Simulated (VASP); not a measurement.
Here is a VASP 6.6.1 calculation.

File INCAR:

```
PREC = Accurate
ENCUT = 690
EDIFF = 1E-6
ISMEAR = -1
SIGMA = 0.05
LREAL = False
LASPH = True
NELM = 120
ALGO = Normal
ISIF = 2
LWAVE = False
LCHARG = False
NBANDS = 23
GGA_COMPAT = False
```

The input KPOINTS:

```
regular mesh
0
Gamma
  12 12 7
```

Contents of POSCAR:

```
FeRu
1.0
    2.5888515596      0.0000000000      0.0000000000
   -1.2944257798      2.2420112172      0.0000000000
    0.0000000000      0.0000000000      3.9871378285
Fe Ru
1 1
Direct
    0.0000000000      0.0000000000      0.5000000000
    0.6666666667      0.3333333333      0.0000000000
```

Potentials or basis: VASP PAW LDA potentials, release 64 (Fe_sv, Ru_sv).

The run is started by

```console
$ cat potpaw_LDA.64/Fe_sv/POTCAR potpaw_LDA.64/Ru_sv/POTCAR > POTCAR
$ mpirun -np 1 vasp_std > vasp.out
```

Q: Predict the band gap on the k mesh.

A: Zero (bands 16 and 17 overlap by 2.07 eV).

Q: Predict the pressure.

A: -2.2 GPa.

Stress tensor (GPa, compression positive):
```
-2.70  0.00  0.00
 0.00 -2.70  0.00
 0.00  0.00 -1.33
```

Caveat: the run has no spin polarisation. Spin polarisation is off, so any magnetic state and its effect on volume and gap are missing.

The LDA single point behind this (2 atoms in its input) needed 36 s on one MPI rank of AMD EPYC 9R45 (Zen 5). The host was shared, so the time is rough.
